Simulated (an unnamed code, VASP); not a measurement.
**Two plane-wave programs on Ga2O3**

Contents of INCAR:

```
SYSTEM = Ga2O3
  ALGO = Normal
  EDIFF = 1E-7
  EDIFFG = -0.005
  ENCUT = 600
  GGA = PS
  IBRION = 2
  ISIF = 3
  ISMEAR = 0
  LASPH = .TRUE.
  LCHARG = .FALSE.
  LREAL = .FALSE.
  LWAVE = .FALSE.
  NELM = 80
  NSW = 100
  PREC = Accurate
  SIGMA = 0.02
```

KPOINTS

```
k-points
0
G
  6 6 6
  0 0 0
```

POSCAR

```
Ga2O3
1.0
    2.4912500000      1.4383238581      4.4776666667
   -2.4912500000      1.4383238581      4.4776666667
    0.0000000000     -2.8766477162      4.4776666667
Ga O
4 6
Direct
    0.3554000000      0.3554000000      0.3554000000
    0.1446000000      0.1446000000      0.1446000000
    0.6446000000      0.6446000000      0.6446000000
    0.8554000000      0.8554000000      0.8554000000
    0.5549000000      0.9451000000      0.2500000000
    0.2500000000      0.5549000000      0.9451000000
    0.9451000000      0.2500000000      0.5549000000
    0.4451000000      0.0549000000      0.7500000000
    0.7500000000      0.4451000000      0.0549000000
    0.0549000000      0.7500000000      0.4451000000
```

Input for the unnamed code:

```yaml
crystal:
  lattice:
    - [2.49125, 1.4383238581, 4.4776666667]
    - [-2.49125, 1.4383238581, 4.4776666667]
    - [0.0, -2.8766477162, 4.4776666667]
  atoms:
    - { symbol: Ga, position: [0.3554, 0.3554, 0.3554] }
    - { symbol: Ga, position: [0.1446, 0.1446, 0.1446] }
    - { symbol: Ga, position: [0.6446, 0.6446, 0.6446] }
    - { symbol: Ga, position: [0.8554, 0.8554, 0.8554] }
    - { symbol: O, position: [0.5549, 0.9451, 0.25] }
    - { symbol: O, position: [0.25, 0.5549, 0.9451] }
    - { symbol: O, position: [0.9451, 0.25, 0.5549] }
    - { symbol: O, position: [0.4451, 0.0549, 0.75] }
    - { symbol: O, position: [0.75, 0.4451, 0.0549] }
    - { symbol: O, position: [0.0549, 0.75, 0.4451] }
basis:
  ecutwfc: 420
kpoints:
  mp_grid: { grid: [6, 6, 6] }
hamiltonian:
  xc: pbesol
scf:
  occupations: { method: gaussian, width: 0.02 }
output:
  forces: true
  stress: true
  eigenvalues: true
relax:
  adjacent_minimum: "off"
  f_tol: 0.005
  max_steps: 80
  cell: { stress_tol: 0.05 }
```

Alike in both runs: task relaxation of cell and atoms; functional PBEsol; k mesh 6 × 6 × 6; occupations gaussian, width 0.02 eV; no spin polarisation.

```csv
,VASP,unnamed code
version,VASP 6.6.1,unnamed code
potentials or method,"VASP PAW PBE potentials, release 64 (Ga_d, O)","scalar-relativistic, plane waves, PAW"
plane-wave cutoff (eV),600,420
valence electrons in the cell,88,88
```

The unnamed code gave:

- gap on the k mesh at the Fermi level, each at its own relaxed structure (eV): 2.70
- relaxed volume (Å³/atom): 9.71
- relaxed length of the cell vector where the two differ most in proportion (Å): 5.332

Task: Estimate VASP's values.

Result: gap on the k mesh at the Fermi level, each at its own relaxed structure (eV): 2.68; relaxed volume (Å³/atom): 9.72; relaxed length of the cell vector where the two differ most in proportion (Å): 5.335.

VASP's potentials were made for PBE, not for PBEsol.

How long it took:

|  | unnamed code | VASP |
| --- | --- | --- |
| wall time | 74 s | not given |
| run on | 2 threads | 1 core |
| processor | Arm Neoverse N1 | Intel Xeon Platinum 8259CL (Skylake/Cascade Lake) |
| launch command | `dft run input.yaml --threads 2 --pin off --max-ram 5120MiB --backend cpu --events-out ev --progress --plain --runs-dir out` | `mpirun -np 1 vasp_std > vasp.out` |

Each run was timed once on a host shared with other jobs, which can slow it. The unnamed code's time covers its whole relaxation, of 8 steps. The unnamed code was a development build. These times show the scale of the cost.
